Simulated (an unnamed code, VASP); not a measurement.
ZnCd2S3 in VASP and in the unnamed code

```
CELL_PARAMETERS angstrom
4.76560 0.00000 0.00000
0.00000 4.76560 0.00000
0.00000 0.00000 6.19828
ATOMIC_POSITIONS crystal
Zn 0.50000 0.50000 0.50000
Cd 0.00000 0.50000 0.00000
Cd 0.50000 0.00000 0.00000
S 0.00000 0.50000 0.50000
S 0.50000 0.00000 0.50000
S 0.00000 0.00000 0.50000
```

Alike in both runs: functional PBE; k mesh 8 × 8 × 8; occupations gaussian, width 0.1 eV; no spin polarisation.

The unnamed code relaxed the structure, and its values are those at the end. VASP's run is a single point on that final structure, the one shown.

|  | VASP | unnamed code |
| --- | --- | --- |
| version | VASP 6.6.1 | unnamed code |
| potentials or method | VASP PAW PBE potentials, release 64 (Zn, Cd, S) | scalar-relativistic, plane waves, PAW |
| plane-wave cutoff (eV) | 520 | 420 |
| valence electrons in the cell | 54 | 70 |

|  | VASP | unnamed code | unnamed code less VASP |
| --- | --- | --- | --- |
| gap on the k mesh at the Fermi level (eV) | none | none | - |
| pressure (GPa) | 0.0 | 0.0 | -0.04 |

A gap of «none» marks a metal or a gap that the smearing closes. With one functional, cell and mesh, what is left measures potentials, basis and numerics. VASP's potentials hold 54 valence electrons a cell and the unnamed code's 70, so a difference there can come from the potentials and not from the codes.

Cost of the runs:

|  | VASP | unnamed code |
| --- | --- | --- |
| wall time | not given | 5.7 min |
| run on | 1 core | 1 thread |
| processor | AMD EPYC 9R45 (Zen 5) | Intel Xeon at 2.5 GHz (Skylake/Cascade Lake) |
| launch command | `mpirun -np 1 vasp_std > vasp.out` | `dft run input.yaml --threads 1 --pin off --max-ram 2560MiB --backend cpu --events-out ev --progress --plain --runs-dir out` |

Each time is that of a single run on a host shared with other jobs, which can slow it. The unnamed code's time covers its whole relaxation, of 6 steps. The unnamed code was a development build.
